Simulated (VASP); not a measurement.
# TiAl30 (a cell with a defect) in VASP: single point with PBE+D3(BJ)

Aim: the single point of TiAl30 (a cell with a defect) with PBE+D3(BJ).

Everything below comes from runs of VASP 6.6.1. Logs are shortened: lines on timing, memory, paths and dates and some standing lists are left out, and cuts for length are marked.

## 1. The cell of the first run

The cell holds a defect, 31 atoms: a = 8.100 Å, b = 8.100 Å, c = 8.100 Å, α = 90.00°, β = 90.00°, γ = 90.00°.

## 2. Single point, PBE+D3(BJ)

Contents of INCAR:

```
PREC = Accurate
ENCUT = 520
EDIFF = 1E-6
ISMEAR = -1
SIGMA = 0.15
LREAL = Auto
LASPH = True
NELM = 60
ALGO = Normal
ISIF = 2
LWAVE = False
LCHARG = False
GGA = PE
IVDW = 12
NBANDS = 72
```

Contents of KPOINTS:

```
Automatic mesh
0
Gamma
  3 3 3
```

Contents of POSCAR:

```
TiAl30
1.0
    8.1000000000      0.0000000000      0.0000000000
    0.0000000000      8.1000000000      0.0000000000
    0.0000000000      0.0000000000      8.1000000000
Al Ti
30 1
Direct
    0.5011501143      0.0011125931      0.0008584967
    0.7494800903      0.2513843160      0.0011553035
    0.7499810383      0.0012278250      0.2499935847
    0.0004453419      0.0007734038      0.0024887469
    0.2513783979      0.2506295050      0.0023947553
    0.5005857867      0.5010084629      0.0010831872
    0.7518682673      0.7504183770     -0.0009713499
    0.2524842687     -0.0026076365      0.2556602725
    0.5001439263      0.2511259192      0.2507731253
    0.7497591763      0.5011362274      0.2504469756
    0.4946426579     -0.0028059666      0.4982104538
    0.7481880580      0.2505499448      0.5000055767
    0.7482012089      0.0005890846      0.7502412822
    0.0011430196      0.5011873951      0.0022988501
    0.2530585932      0.7517914620      0.0018910843
    0.0018004636      0.2510246983      0.2510397227
    0.2524748058      0.5053826771      0.2552584860
    0.0019168992     -0.0003925150      0.5032704913
    0.2492521915      0.2520071825      0.5019713510
    0.4959165730      0.5054505173      0.4985966098
    0.7484110039      0.7519253799      0.4978243209
    0.2478674987     -0.0001771712      0.7491531279
    0.5000429445      0.2511920795      0.7491818733
    0.7486835327      0.5013700434      0.7500670704
    0.0081822892      0.7511324242      0.2564126655
    0.0009560800      0.5028763701      0.5034741540
   -0.0029144526      0.2506045714      0.7536464412
    0.2476226258      0.5026811192      0.7497041790
    0.4947198295      0.7508123469      0.7429318078
    0.0027547759      0.7511862290      0.7478583510
    0.5040754940      0.7512362347      0.2464555033
```

Potentials or basis: VASP PAW PBE potentials, release 64 (Al, Ti_sv).

Run with:

```
$ cat potpaw_PBE.64/Al/POTCAR potpaw_PBE.64/Ti_sv/POTCAR > POTCAR
$ mpirun -np 1 vasp_std > vasp.out
```

OUTCAR:

```text
PREC = Accurate
   ENCUT = 520
   EDIFF = 1E-6
   ISMEAR = -1
   LREAL = Auto
   LASPH = True
   NELM = 60
   ISIF = 2
   GGA = PE
   IVDW = 12
 IVDW          = 12

 ion  position               nearest neighbor table
   1  0.501  0.001  0.001-  31 2.84  15 2.85  13 2.85   3 2.85   2 2.86   5 2.86   9 2.86   7 2.87
                            23 2.87   8 2.88  22 2.89  29 2.91
   2  0.749  0.251  0.001-  27 2.84   6 2.86   1 2.86   9 2.86   3 2.86  10 2.86  24 2.87  23 2.87
                            14 2.87   4 2.87  13 2.87  16 2.88
   3  0.750  0.001  0.250-  31 2.84  21 2.85   1 2.85   4 2.85   2 2.86  12 2.86   9 2.86  16 2.87
                             7 2.87  11 2.88  18 2.89  25 2.91
   4  0.000  0.001  0.002-   3 2.85  27 2.86  16 2.86   7 2.86   5 2.87  22 2.87   2 2.87  15 2.87
                            25 2.88  30 2.89  13 2.89   8 2.89
   5  0.251  0.251  0.002-   9 2.85  16 2.85   1 2.86   6 2.86   4 2.87  14 2.87  23 2.87  27 2.88
                            22 2.89  28 2.89   8 2.90  17 2.91
   6  0.501  0.501  0.001-  31 2.84  15 2.85   2 2.86  10 2.86  24 2.86   9 2.86   5 2.86   7 2.87
                            23 2.87  17 2.88  28 2.89  29 2.91
   7  0.752  0.750  0.999-  31 2.84  24 2.85  14 2.86   4 2.86  13 2.86   6 2.87  10 2.87   1 2.87
                             3 2.87  30 2.88  29 2.94  25 2.94
   8  0.252  0.997  0.256-  11 2.78  25 2.81  31 2.85  18 2.85  15 2.86  19 2.87   9 2.87   1 2.88
                            16 2.89   4 2.89   5 2.90
   9  0.500  0.251  0.251-   5 2.85  12 2.85   2 2.86   6 2.86  10 2.86   3 2.86   1 2.86  11 2.87
[... 31 lines left out ...]
  25  0.008  0.751  0.256-  17 2.81   8 2.81  18 2.84  26 2.84  15 2.86  21 2.87   4 2.88  14 2.89
                             3 2.91  10 2.91   7 2.94
  26  0.001  0.503  0.503-  30 2.82  28 2.82  25 2.84  24 2.86  19 2.86  17 2.86  21 2.87  27 2.88
                            10 2.89  16 2.89  12 2.89
  27  0.997  0.251  0.754-   2 2.84   4 2.86  13 2.86  24 2.86  14 2.86  18 2.87  22 2.87  26 2.88
                            12 2.88  28 2.88   5 2.88  19 2.89
  28  0.248  0.503  0.750-  26 2.82  30 2.83  29 2.84  19 2.85  14 2.86  20 2.86  15 2.87  27 2.88
                            23 2.89   6 2.89   5 2.89
  29  0.495  0.751  0.743-  20 2.80  11 2.81  28 2.84  22 2.84  21 2.86  15 2.87  13 2.88  24 2.88
                             6 2.91   1 2.91   7 2.94
  30  0.003  0.751  0.748-  26 2.82  18 2.82  28 2.83  22 2.83   7 2.88  24 2.89  13 2.89   4 2.89
                            15 2.89  21 2.89  14 2.89
  31  0.504  0.751  0.246-   7 2.84   1 2.84  15 2.84   6 2.84  21 2.84  10 2.84   3 2.84  17 2.85
                            11 2.85   8 2.85  20 2.85

  LATTYP: Found a simple cubic cell.
 ALAT       =     8.1000000000

  Lattice vectors:

 A1 = (   8.1000000000,   0.0000000000,   0.0000000000)
 A2 = (   0.0000000000,   8.1000000000,   0.0000000000)
 A3 = (   0.0000000000,   0.0000000000,   8.1000000000)

Analysis of symmetry for initial positions (statically):
[... 183 lines left out ...]
   NELECT =     102.0000    total number of electrons
   NUPDOWN=      -1.0000    fix difference up-down
   EMIN   =  10.00;   EMAX   =-10.00  energy-range for DOS
   EFERMI =   0.00;   METHOD = LEGACY
   ISMEAR =    -1;   SIGMA  =   0.15  broadening in eV -4-tet -1-fermi 0-gaus
   EFERMI_NEDOS =   21; number of points for ismear=-14 and -15
   IALGO  =     38    algorithm
   IMIX   =      4    mixing-type and parameters
     AMIX     =   0.40;   BMIX     =  1.00
     AMIX_MAG =   1.60;   BMIX_MAG =  1.00
  volume/ion in A,a.u.               =      17.14       115.69
  Fermi-wavevector in a.u.,A,eV,Ry     =   0.944329  1.784523 12.133087  0.891757
  Thomas-Fermi vector in A             =   2.072123
   LORBIT       =      0    0 simple, 1 ext, 2 COOP (PROOUT), +10 PAW based schemes
   GGA     = PE    functional components
   LHFCALC =     F    Hartree Fock is set to
   AEXX    =    0.0000 exact exchange contribution
   IVDW    =    12    specifies the selected vdW correction
   LEPSILON=     F    determine dielectric tensor
   LRPA    =     F    only Hartree local field effects (RPA)
 non-spin polarized calculation
  energy-cutoff  :      520.00
  volume of cell :      531.44
 maximum number of plane-waves:     14358
   NGX = 31   NGY = 31   NGZ = 31

 number of electron     101.9999997 magnetization

 Free energy of the ion-electron system (eV)
  ---------------------------------------------------
  ext. energy  EPLUGINS =         0.00000000
  ---------------------------------------------------
  free energy    TOTEN  =      -121.03768230 eV

  energy without entropy =     -120.03132820  energy(sigma->0) =     -120.53450525

 E-fermi :   7.5214     XC(G=0): -10.0790

 val. band max:        7.5204987185   @ k =   0.3333  -0.3333   0.3333
 cond. band min:       7.5391478068   @ k =   0.3333  -0.3333   0.3333
 fundamental gap:      0.0186490883
 Fermi energy:         7.5213502319

 k-point     1 :       0.0000    0.0000    0.0000
  band No.  band energies     occupation
      1     -49.4158      2.00000
      2     -25.7102      2.00000
      3     -25.6965      2.00000
      4     -25.6713      2.00000
      5      -3.2619      2.00000
      6      -1.1645      2.00000
[... 913 lines left out ...]
     62       9.2821      0.00002
     63       9.2877      0.00002
 [bands above 63 left out]

------------------------ aborting loop because EDIFF is reached ----------------------------------------

 Edisp (eV)  -10.26484

 E8    (eV) :    -4.6017

  FORCE on cell =-STRESS in cart. coord.  units (eV):
  Direction    XX          YY          ZZ          XY          YZ          ZX
  --------------------------------------------------------------------------------------
  -------------------------------------------------------------------------------------
  Total     -15.01062   -14.71324   -14.99645     0.01063    -0.00778    -0.70883
  in kB     -45.25370   -44.35716   -45.21099     0.03205    -0.02344    -2.13696
  external pressure =      -44.94 kB  Pullay stress =        0.00 kB

 VOLUME and BASIS-vectors are now :
 -----------------------------------------------------------------------------
  energy-cutoff  :      520.00
  volume of cell :      531.44
      direct lattice vectors                 reciprocal lattice vectors
     8.100000000  0.000000000  0.000000000     0.123456790  0.000000000  0.000000000
     0.000000000  8.100000000  0.000000000     0.000000000  0.123456790  0.000000000
     0.000000000  0.000000000  8.100000000     0.000000000  0.000000000  0.123456790

 POSITION                                       TOTAL-FORCE (eV/Angst)
 -----------------------------------------------------------------------------------
      4.05932      0.00901      0.00695        -0.000388      0.003868      0.006953
      6.07079      2.03621      0.00936         0.002289      0.000571      0.012665
      6.07485      0.00995      2.02495        -0.006154      0.006416     -0.000745
      0.00361      0.00626      0.02016         0.000609     -0.003648      0.001860
      2.03617      2.03010      0.01940        -0.005149      0.007950      0.010846
      4.05474      4.05817      0.00877         0.002633      0.000450      0.003570
[... 23 lines left out ...]
      0.02231      6.08461      6.05765         0.011410      0.003065     -0.001385
      4.08301      6.08501      1.99629         0.010683      0.000721      0.002433
 -----------------------------------------------------------------------------------
    total drift:                                0.005689      0.064644      0.029809

  FREE ENERGIE OF THE ION-ELECTRON SYSTEM (eV)
  ---------------------------------------------------
  free  energy   TOTEN  =      -131.3025176248 eV

  energy  without entropy=     -130.2961635182  energy(sigma->0) =     -130.79934057
```

OSZICAR:

```text
N       E                     dE             d eps       ncg     rms          rms(c)
DAV:   1     0.259246640310E+03    0.25925E+03   -0.37496E+04  2128   0.117E+03
DAV:   2    -0.915728147796E+02   -0.35082E+03   -0.33053E+03  2264   0.188E+02
DAV:   3    -0.121927447900E+03   -0.30355E+02   -0.29087E+02  2800   0.491E+01
DAV:   4    -0.124131151817E+03   -0.22037E+01   -0.21814E+01  2920   0.115E+01
DAV:   5    -0.124199873462E+03   -0.68722E-01   -0.68652E-01  2704   0.190E+00    0.124E+01
DAV:   6    -0.128399216680E+03   -0.41993E+01   -0.48539E+01  3216   0.208E+01    0.327E+01
DAV:   7    -0.121457109294E+03    0.69421E+01   -0.81457E+01  2784   0.365E+01    0.624E+00
DAV:   8    -0.121387538986E+03    0.69570E-01   -0.63666E+00  2384   0.586E+00    0.419E+00
DAV:   9    -0.121079833661E+03    0.30771E+00   -0.10040E+00  2608   0.328E+00    0.100E+00
DAV:  10    -0.121039587544E+03    0.40246E-01   -0.15503E-01  2528   0.127E+00    0.555E-01
DAV:  11    -0.121038187124E+03    0.14004E-02   -0.27436E-02  2440   0.560E-01    0.389E-01
DAV:  12    -0.121037799977E+03    0.38715E-03   -0.61171E-03  2368   0.260E-01    0.229E-01
DAV:  13    -0.121037700481E+03    0.99497E-04   -0.59397E-04  2688   0.899E-02    0.896E-02
DAV:  14    -0.121037681577E+03    0.18904E-04   -0.30993E-04  2480   0.590E-02    0.131E-02
DAV:  15    -0.121037682392E+03   -0.81569E-06   -0.19255E-05  2400   0.162E-02    0.863E-03
DAV:  16    -0.121037682303E+03    0.89185E-07   -0.18570E-06  1704   0.504E-03
   1 F= -.13130252E+03 E0= -.13079934E+03  d E =-.100635E+01
```

stdout:

```text
POSCAR found type information on POSCAR AlTi
 POSCAR found :  2 types and      31 ions
 scaLAPACK will be used
 LDA part: xc-table for (Slater+PW92), standard interpolation
 POSCAR, INCAR and KPOINTS ok, starting setup
 FFT: planning ... GRIDC
 FFT: planning ... GRID_SOFT
 FFT: planning ... GRID
 WAVECAR not read
 entering main loop
```

It took 12 min on 1 thread of Intel Xeon (Emerald Rapids), shared host; peak memory 0.67 GiB.

Results:

```yaml
Free_energy: -131.3025 eV
Pressure: -4.5 GPa
Largest_force: 0.021 eV/Å
Band_gap_on_the_k_mesh: zero (bands 51 and 52 overlap by 0.08 eV)
Dispersion_energy_per_atom: -0.331 eV
```

Forces on the atoms (eV/Å):
```
Al   0.000  0.004  0.007
Al   0.002  0.001  0.013
Al  -0.006  0.006 -0.001
Al   0.001 -0.004  0.002
Al  -0.005  0.008  0.011
Al   0.003  0.000  0.004
Al   0.006  0.013  0.002
Al  -0.005 -0.009 -0.012
Al  -0.001  0.007  0.009
Al   0.004 -0.004 -0.003
Al   0.017 -0.009  0.009
Al  -0.006  0.009 -0.009
Al  -0.002  0.001  0.002
Al  -0.009  0.002  0.013
Al   0.000 -0.010  0.010
Al   0.007  0.010  0.004
Al  -0.002 -0.005  0.008
Al   0.004 -0.001 -0.001
Al  -0.005 -0.005 -0.007
Al  -0.017 -0.008 -0.009
Al  -0.001 -0.009 -0.009
Al  -0.007 -0.009 -0.004
Al  -0.003  0.004 -0.010
Al  -0.010  0.001  0.005
Al   0.005 -0.005  0.003
Al   0.019 -0.008 -0.007
Al   0.007  0.011 -0.004
Al  -0.005  0.001 -0.016
Al  -0.011  0.007 -0.006
Al   0.011  0.003 -0.001
Ti   0.011  0.001  0.002
```

Levels at points of the mesh, in eV from the Fermi level:
| k point | band 48 | band 49 | band 50 | band 51 | band 52 | band 53 | band 54 | band 55 |
| --- | --- | --- | --- | --- | --- | --- | --- | --- |
| (0.00, 0.00, 0.00) | -0.33 | -0.29 | -0.08 | 0.06 | 0.47 | 0.47 | 0.53 | 0.58 |
